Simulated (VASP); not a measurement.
Here is a VASP 6.6.1 calculation.

File POSCAR:

```
Ti
1.0
    0.0000000000      1.9514144783      4.9025070089
    1.9350359192      0.0000000000      4.9025070089
    1.9350359192      1.9514144783      0.0000000000
Ti
2
Direct
    0.8493496686      0.8493496686      0.1506503314
    0.1506503314      0.1506503314      0.8493496686
```

File INCAR.step1:

```
SYSTEM = Ti
ALGO     = Normal         ! electronic algorithm
EDIFF    = 1E-4           ! SCF threshold, eV
ENCUT    = 520            ! plane-wave cutoff, eV
GGA      = PE             ! functional
ISMEAR   = 0              ! smearing method
LASPH    = .True.         ! aspherical terms in the spheres
LCHARG   = .False.        ! write CHGCAR
LREAL    = .False.        ! projectors in reciprocal space
LWAVE    = .True.         ! write WAVECAR
NBANDS   = 19             ! bands
NELM     = 100            ! most SCF steps
PREC     = Accurate       ! precision mode
SIGMA    = 0.1            ! smearing width, eV
```

File INCAR.step2:

```
SYSTEM = Ti
ALGO     = Normal         ! electronic algorithm
EDIFF    = 1E-7           ! SCF threshold, eV
ENCUT    = 520            ! plane-wave cutoff, eV
ISIF     = 2              ! what is computed and relaxed
ISMEAR   = 0              ! smearing method
ISTART   = 1            
LASPH    = .True.         ! aspherical terms in the spheres
LCHARG   = .False.        ! write CHGCAR
LMIXTAU  = .True.       
LREAL    = .False.        ! projectors in reciprocal space
LWAVE    = .False.        ! write WAVECAR
METAGGA  = R2SCAN         ! meta-GGA
NBANDS   = 19             ! bands
NELM     = 100            ! most SCF steps
PREC     = Accurate       ! precision mode
SIGMA    = 0.1            ! smearing width, eV
```

File KPOINTS:

```
k-points
0
Gamma
  20 20 20
  0 0 0
```

Potentials or basis: VASP PAW PBE potentials, release 64 (Ti_sv).

The run is started by

```console
$ cat potpaw_PBE.64/Ti_sv/POTCAR > POTCAR
$ cp INCAR.step1 INCAR
$ mpirun -np 1 vasp_std > vasp.out
$ cp INCAR.step2 INCAR
$ mpirun -np 1 vasp_std > vasp.out
```

**Question.** Estimate the pressure.

**Answer.** 0.3 GPa.

**Question.** Predict the largest force.

**Answer.** 0.048 eV/Å.

**Question.** Estimate the band gap on the k mesh.

**Answer.** Zero (bands 12 and 13 overlap by 0.65 eV).

Stress tensor (GPa, compression positive):
```
0.39 0.00 0.00
0.00 0.36 0.00
0.00 0.00 0.24
```

Caveat: the PAW data sets were made with another functional, which shifts forces and pressure a little.

Time and hardware: the r2SCAN single point behind this (2 atoms in its input) took 95 min (wall time) on one MPI rank of virtual AMD Turin. The host was shared, so the time is rough.
